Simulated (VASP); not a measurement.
# In16SiP15H (a cell with a defect) in VASP: single point with PBE

Aim: the single point of In16SiP15H (a cell with a defect) with PBE.

All numbers are computed with VASP 6.6.1; they aren't measurements. Logs are shortened: lines on timing, memory, paths and dates and some standing lists are left out, and cuts for length are marked.

### Step 1. The cell of the first run

The cell holds a defect, 33 atoms: a = 10.233 Å, b = 10.233 Å, c = 10.233 Å, α = 109.47°, β = 109.47°, γ = 109.47°.

### Step 2. Single point, PBE, collinear spin

INCAR reads:

```
SYSTEM = In16SiP15H
  PREC = Accurate
  ENCUT = 400
  EDIFF = 1E-6
  ISMEAR = 0
  SIGMA = 0.01
  LREAL = Auto
  LASPH = .TRUE.
  NELM = 200
  ALGO = Normal
  ISIF = 2
  LWAVE = .FALSE.
  LCHARG = .FALSE.
  ISPIN = 2
  MAGMOM = 0 0 0 0 0 0 0.01 0.01 0 0 0.01 0.03 0.01 0 0 0.01 0 0.02 0 0.02 0 0 0.05 0.05 0.03 0.02 0.07 0.05 0 0 0.05 0.03 0
  LORBIT = 11
  NUPDOWN = 1.0
  GGA = PE
  NBANDS = 170
  NELECT = 287.0
  GGA_COMPAT = .FALSE.
```

KPOINTS reads:

```
Automatic mesh
0
Gamma
  1 1 1
  0.25 0.25 0.25
```

POSCAR reads:

```
In16SiP15H
1.0
   -5.9082634700      5.9082634700     -5.9082634700
    5.9082634700      5.9082634700      5.9082634700
    5.9082634700     -5.9082634700     -5.9082634700
In P Si H
16 15 1 1
Direct
    0.0063890145      0.0012490378      0.0010041792
    0.0071919679      0.2492919617      0.7502500521
    0.0028141040      0.4995999800      0.4991211129
    0.0025254194      0.7469714338      0.2479734503
    0.2596844276      0.0014592573      0.7530214054
    0.2500091697      0.2505050825      0.4982324668
    0.2437228009      0.4953215894      0.2484065930
    0.2502983250      0.7469427249     -0.0005771307
    0.5046723212      0.0428616801      0.4985977826
    0.5048545000      0.2542079475      0.2510738580
    0.5046149076      0.5003849887      0.0077388840
    0.5050142069      0.7414678623      0.7693144477
    0.7593704292      0.0015310169      0.2542387345
    0.7501309519      0.2468034542     -0.0017593700
    0.7596176982      0.5050234596      0.7530293596
    0.7661007871      0.7569985018      0.5095923466
    0.0133164792      0.0045497708      0.7551340158
    0.0045326595      0.2525747062      0.5017467529
   -0.0034955994      0.4961201372      0.2466298242
    0.0050832617      0.7526579456      0.0020093075
    0.2481698317      0.0004000679      0.4987536823
    0.2533843556      0.2492195715      0.2498022995
    0.2532454674      0.4996918114      0.0013908977
    0.2536962970      0.7485155393      0.7496865494
    0.5047487519     -0.0004221654      0.2427004606
    0.5048313163      0.2499767089      0.0014948172
    0.5048492505      0.4900284664      0.7533038238
    0.7558864180     -0.0002529654      0.0011179335
    0.7613670980      0.2567536159      0.7552888580
    0.7560805356      0.5010292485      0.5013482062
    0.7560914679      0.7510861828      0.2526861415
    0.5046474000      0.7254530258      0.5034879264
    0.5032357642      0.8829669751      0.5684173556
```

Potentials or basis: VASP PAW PBE potentials, release 64 (In_d, P, Si, H).

Launch:

```bash
$ cat potpaw_PBE.64/In_d/POTCAR potpaw_PBE.64/P/POTCAR potpaw_PBE.64/Si/POTCAR potpaw_PBE.64/H/POTCAR > POTCAR
$ mpirun -np 1 vasp_std > vasp.out
```

OUTCAR:

```text
SYSTEM = In16SiP15H
   PREC = Accurate
   ENCUT = 400
   EDIFF = 1E-6
   ISMEAR = 0
   LREAL = Auto
   LASPH = .TRUE.
   NELM = 200
   ISIF = 2
   ISPIN = 2
   LORBIT = 11
   NUPDOWN = 1.0
   GGA = PE
   NELECT = 287.0

 ion  position               nearest neighbor table
   1  0.006  0.001  0.001-  22 2.54  20 2.54  17 2.55  28 2.56
   2  0.007  0.249  0.750-  17 2.54  18 2.55  23 2.55  29 2.56
   3  0.003  0.500  0.499-  30 2.54  18 2.54  19 2.55  24 2.56
   4  0.003  0.747  0.248-  19 2.54  20 2.55  31 2.55  21 2.56
   5  0.260  0.001  0.753-  26 2.53  17 2.54  24 2.56  21 2.56
   6  0.250  0.251  0.498-  18 2.53  22 2.55  21 2.56  27 2.56   9 3.87
   7  0.244  0.495  0.248-  19 2.53  22 2.56  32 2.56  23 2.58
   8  0.250  0.747  0.999-  20 2.54  23 2.55  25 2.56  24 2.57
   9  0.505  0.043  0.499-  33 1.99  25 2.51  21 2.51  29 2.51  32 3.27  10 3.84  15 3.87   6 3.87

  10  0.505  0.254  0.251-  26 2.54  22 2.55  30 2.55  25 2.58   9 3.84
  11  0.505  0.500  0.008-  26 2.54  23 2.55  31 2.55  27 2.57  12 4.01
  12  0.505  0.741  0.769-  27 2.52  28 2.54  24 2.54  32 2.67  11 4.01
  13  0.759  0.002  0.254-  18 2.54  31 2.55  25 2.56  28 2.57
  14  0.750  0.247  0.998-  26 2.53  19 2.54  28 2.56  29 2.56
  15  0.760  0.505  0.753-  20 2.53  30 2.55  29 2.55  27 2.56   9 3.87
  16  0.766  0.757  0.510-  17 2.53  30 2.56  32 2.56  31 2.58
  17  0.013  0.005  0.755-  16 2.53   5 2.54   2 2.54   1 2.55
  18  0.005  0.253  0.502-   6 2.53  13 2.54   3 2.54   2 2.55
  19  0.997  0.496  0.247-   7 2.53  14 2.54   4 2.54   3 2.55
  20  0.005  0.753  0.002-  15 2.53   8 2.54   1 2.54   4 2.55
  21  0.248  0.000  0.499-   9 2.51   6 2.56   4 2.56   5 2.56
[... 8 lines left out ...]
  30  0.756  0.501  0.501-   3 2.54  15 2.55  10 2.55  16 2.56
  31  0.756  0.751  0.253-  13 2.55  11 2.55   4 2.55  16 2.58
  32  0.505  0.725  0.503-  33 1.53   7 2.56  16 2.56  12 2.67   9 3.27
  33  0.503  0.883  0.568-  32 1.53   9 1.99

  LATTYP: Found a body centered cubic cell.
 ALAT       =    11.8165269400

  Lattice vectors:

 A1 = (  -5.9082634700,   5.9082634700,  -5.9082634700)
 A2 = (   5.9082634700,   5.9082634700,   5.9082634700)
 A3 = (   5.9082634700,  -5.9082634700,  -5.9082634700)

Analysis of symmetry for initial positions (statically):
=====================================================================
 Subroutine PRICEL returns:
 Original cell was already a primitive cell.

 Routine SETGRP: Setting up the symmetry group for a
 body centered cubic supercell.

 Subroutine GETGRP returns: Found  1 space group operations
 (whereof  1 operations were pure point group operations)
 out of a pool of 48 trial point group operations.

The static configuration has the point symmetry C_1 .

Analysis of symmetry for dynamics (positions and initial velocities):
=====================================================================
 Subroutine PRICEL returns:
 Original cell was already a primitive cell.

 Routine SETGRP: Setting up the symmetry group for a
 body centered cubic supercell.

 Subroutine GETGRP returns: Found  1 space group operations
 (whereof  1 operations were pure point group operations)
 out of a pool of 48 trial point group operations.

The dynamic configuration has the point symmetry C_1 .

Analysis of structural, dynamic, and magnetic symmetry:
=====================================================================
 Subroutine PRICEL returns:
 Original cell was already a primitive cell.

 Routine SETGRP: Setting up the symmetry group for a
 body centered cubic supercell.

 Subroutine GETGRP returns: Found  1 space group operations
 (whereof  1 operations were pure point group operations)
 out of a pool of 48 trial point group operations.

The overall configuration has the point symmetry C_1 .

 Subroutine INISYM returns: Found  1 space group operations
 (whereof  1 operations are pure point group operations),
 and found     1 'primitive' translations

----------------------------------------------------------------------------------------

                                     Primitive cell

  volume of cell :     824.9727

  direct lattice vectors                    reciprocal lattice vectors
    -5.908263470  5.908263470 -5.908263470     0.000000000  0.084627235 -0.084627235
     5.908263470  5.908263470  5.908263470     0.084627235  0.084627235  0.000000000
     5.908263470 -5.908263470 -5.908263470     0.084627235  0.000000000 -0.084627235

[... 97 lines left out ...]

 Found      1 irreducible k-points:

 Following reciprocal coordinates:
            Coordinates               Weight
  0.250000  0.250000  0.250000      2.000000
   k-points           NKPTS =      1   k-points in BZ     NKDIM =      1   number of bands    NBANDS=    170
   number of dos      NEDOS =    301   number of ions     NIONS =     33
   total plane-waves  NPLWV = 343000
   dimension x,y,z NGX =    70 NGY =   70 NGZ =   70
   dimension x,y,z NGXF=   140 NGYF=  140 NGZF=  140
   ions per type =              16  15   1   1
   NGX,Y,Z   is equivalent  to a cutoff of  11.37, 11.37, 11.37 a.u.
   NGXF,Y,Z  is equivalent  to a cutoff of  22.74, 22.74, 22.74 a.u.
 SYSTEM =  In16SiP15H
   PREC   = accura    normal or accurate (medium, high low for compatibility)
   ISTART =      0    job   : 0-new  1-cont  2-samecut
   ICHARG =      2    charge: 1-file 2-atom 10-const
   ISPIN  =      2    spin polarized calculation?
   LNONCOLLINEAR =      F non collinear calculations
   LSORBIT =      F    spin-orbit coupling
   LASPH  =      T    aspherical Exc in radial PAW
   ENCUT  =  400.0 eV  29.40 Ry    5.42 a.u.  16.69 16.69 16.69*2*pi/ulx,y,z
   NELM   =    200;   NELMIN=  2; NELMDL= -5     # of ELM steps
   EDIFF  = 0.1E-05   stopping-criterion for ELM
   LREAL  =      T    real-space projection
   EDIFFG = 0.1E-04   stopping-criterion for IOM
   NSW    =      0    number of steps for IOM
   IBRION =     -1    ionic relax: 0-MD 1-quasi-New 2-CG
   NFREE  =      0    steps in history (QN), initial steepest desc. (CG)
   ISIF   =      2    stress and relaxation
   ISYM   =      2    0-nonsym 1-usesym 2-fastsym
   POTIM  = 0.5000    time-step for ionic-motion
   TEBEG  =    0.0;   TEEND  =   0.0 temperature during run
   PSTRESS=    0.0 pullay stress
   NELECT =     287.0000    total number of electrons
   NUPDOWN=       1.0000    fix difference up-down
   EMIN   =  10.00;   EMAX   =-10.00  energy-range for DOS
   EFERMI =   0.00;   METHOD = LEGACY
   ISMEAR =     0;   SIGMA  =   0.01  broadening in eV -4-tet -1-fermi 0-gaus
   EFERMI_NEDOS =   21; number of points for ismear=-14 and -15
   IALGO  =     38    algorithm
   IMIX   =      4    mixing-type and parameters
     AMIX     =   0.40;   BMIX     =  1.00
     AMIX_MAG =   1.60;   BMIX_MAG =  1.00
  volume/ion in A,a.u.               =      25.00       168.70
  Fermi-wavevector in a.u.,A,eV,Ry     =   1.151390  2.175811 18.037215  1.325698
  Thomas-Fermi vector in A             =   2.288047
   LORBIT       =     11    0 simple, 1 ext, 2 COOP (PROOUT), +10 PAW based schemes
   GGA     = PE    functional components
   LHFCALC =     F    Hartree Fock is set to
   AEXX    =    0.0000 exact exchange contribution
   IVDW    =     0    specifies the selected vdW correction
   LEPSILON=     F    determine dielectric tensor
   LRPA    =     F    only Hartree local field effects (RPA)
 spin polarized calculation
 Gauss-broadening in eV      SIGMA  =   0.01
  energy-cutoff  :      400.00
  volume of cell :      824.97
 maximum number of plane-waves:     14996
 NGX is ok and might be reduce to    70
   NGX = 33   NGY = 33   NGZ = 33

 number of electron     287.0000011 magnetization       0.9999629

 Free energy of the ion-electron system (eV)
  ---------------------------------------------------
  ext. energy  EPLUGINS =         0.00000000
  ---------------------------------------------------
  free energy    TOTEN  =      -139.30853009 eV

  energy without entropy =     -139.30853009  energy(sigma->0) =     -139.30853009

 E-fermi :   4.7991     XC(G=0):  -9.1486

 val. band max:        4.7409260025   @ k =   0.2500   0.2500   0.2500
 cond. band min:       4.9232211764   @ k =   0.2500   0.2500   0.2500
 fundamental gap:      0.1822951739
 Fermi energy:         4.7991325027

 spin component 1

 k-point     1 :       0.2500    0.2500    0.2500
  band No.  band energies     occupation
      1      -9.6019      1.00000
      2      -9.5310      1.00000
      3      -9.5078      1.00000
      4      -9.4100      1.00000
      5      -9.3968      1.00000
      6      -9.3394      1.00000
[... 147 lines left out ...]
    154       7.5138      0.00000
    155       7.5269      0.00000
 Fermi energy:         4.7991325027

 spin component 2

 k-point     1 :       0.2500    0.2500    0.2500
  band No.  band energies     occupation
      1      -9.5977      1.00000
      2      -9.5261      1.00000
      3      -9.5074      1.00000
      4      -9.4092      1.00000
      5      -9.3951      1.00000
      6      -9.3254      1.00000
[... 147 lines left out ...]
    154       7.5270      0.00000
    155       7.5433      0.00000
 [bands above 155 left out]

------------------------ aborting loop because EDIFF is reached ----------------------------------------

  FORCE on cell =-STRESS in cart. coord.  units (eV):
  Direction    XX          YY          ZZ          XY          YZ          ZX
  --------------------------------------------------------------------------------------
  -------------------------------------------------------------------------------------
  Total        3.4923396      4.7212180      4.7606296      1.5874230     -1.4841743      1.4912875
  in kB        6.7824640      9.1690658      9.2456069      3.0829303     -2.8824112      2.8962258
  external PRESSURE =       8.3990456 kB  Pullay stress =       0.0000000 kB

 VOLUME and BASIS-vectors are now :
 -----------------------------------------------------------------------------
  energy-cutoff  :      400.00
  volume of cell :      824.97
      direct lattice vectors                 reciprocal lattice vectors
    -5.908263470  5.908263470 -5.908263470     0.000000000  0.084627235 -0.084627235
     5.908263470  5.908263470  5.908263470     0.084627235  0.084627235  0.000000000
     5.908263470 -5.908263470 -5.908263470     0.084627235  0.000000000 -0.084627235

 POSITION                                       TOTAL-FORCE (eV/Angst)
 -----------------------------------------------------------------------------------
     -0.02444      0.03919     -0.03630        -0.002879      0.001346     -0.001624
      5.86307     -2.91730     -3.00228         0.001654     -0.000462      0.002339
      5.88408      0.01946     -0.01380         0.001771      0.001836     -0.003432
      5.86348      2.96313      2.93329         0.002834     -0.001707      0.002415
      2.92339     -2.90614     -5.97471         0.000163     -0.001342      0.006723
      2.94662      0.01348     -2.94076        -0.005082     -0.001313     -0.003455
[... 25 lines left out ...]
      4.27932      4.29302     -1.67016        -0.014571     -0.003265     -0.010352
      5.60191      4.83169     -1.11481         0.013872      0.010011      0.007834
 -----------------------------------------------------------------------------------
    total drift:                                0.000045      0.002826     -0.002739

  FREE ENERGIE OF THE ION-ELECTRON SYSTEM (eV)
  ---------------------------------------------------
  free  energy   TOTEN  =      -139.3085300922 eV

  energy  without entropy=     -139.3085300922  energy(sigma->0) =     -139.30853009

 total charge

# of ion       s       p       d       tot
------------------------------------------
    1        0.816   0.750   9.899  11.465
    2        0.816   0.746   9.899  11.461
    3        0.816   0.750   9.899  11.465
    4        0.816   0.746   9.899  11.460
    5        0.815   0.749   9.899  11.464
    6        0.816   0.751   9.899  11.466
[... 25 lines left out ...]
   32        0.787   0.885   0.000   1.673
   33        0.577   0.016   0.000   0.593
--------------------------------------------------
tot         29.863  35.269 158.339 223.471

 magnetization (x)

# of ion       s       p       d       tot
------------------------------------------
    1       -0.001   0.000   0.001   0.000
    2       -0.001   0.002   0.001   0.003
    3       -0.001   0.000   0.001   0.000
    4       -0.001   0.002   0.001   0.003
    5       -0.001  -0.000   0.001   0.000
    6       -0.001   0.000   0.001   0.001
[... 25 lines left out ...]
   32        0.006   0.108   0.000   0.113
   33       -0.002   0.001   0.000  -0.001
--------------------------------------------------
tot         -0.003   0.471   0.038   0.506
```

Run time: 14 min. Hardware: 1 thread of Intel Xeon 8259CL, shared host; peak memory 1 GiB.

Results:

```yaml
Free_energy: -139.3085 eV
Largest_force: 0.019 eV/Å
Net_moment: 1.00 μB per cell
Site_moments: In +0.00, +0.01, +0.06 (each value once); P +0.00, +0.01, +0.04, +0.03, +0.02, +0.05 (each value once); Si +0.11; H -0.00 μB
Valence_electrons_inside_the_program's_atomic_spheres: In 11.46, 11.47, 11.50, 11.45 (each value once); P 2.52, 2.51 (each value once); Si 1.67; H 0.59
```

Forces in eV/Å, atoms in the order of the input:
```
In  -0.003  0.001 -0.002
In   0.002  0.000  0.002
In   0.002  0.002 -0.003
In   0.003 -0.002  0.002
In   0.000 -0.001  0.007
In  -0.005 -0.001 -0.003
In   0.001 -0.001  0.004
In   0.003  0.002 -0.002
In   0.007  0.009  0.001
In   0.002 -0.005 -0.006
In   0.003  0.001  0.001
In  -0.003 -0.009 -0.004
In   0.000 -0.004  0.007
In   0.001 -0.003 -0.001
In   0.000  0.000  0.001
In   0.002 -0.006  0.001
P    0.001  0.002 -0.001
P   -0.002  0.002 -0.005
P   -0.001 -0.002  0.000
P   -0.005 -0.003  0.006
P    0.001 -0.002  0.000
P    0.004  0.004  0.006
P   -0.002  0.004 -0.004
P   -0.001 -0.004 -0.004
P   -0.006  0.002 -0.003
P    0.004 -0.001 -0.004
P    0.006  0.004  0.004
P    0.002  0.004 -0.001
P   -0.010 -0.003  0.003
P   -0.001  0.003  0.005
P   -0.004 -0.001 -0.004
Si  -0.015 -0.003 -0.010
H    0.014  0.010  0.008
```

Caveat: the k points lie up to 0.75 Å⁻¹ apart; the cell carries a net charge on a neutralising background, which shifts energy and pressure; the cell is charged against a uniform background, so pressure and absolute levels hang on convention; spin-orbit coupling is left out, which moves the levels of the heavy elements; the total moment is fixed, so each spin has its own Fermi level and the state may be an excited one.
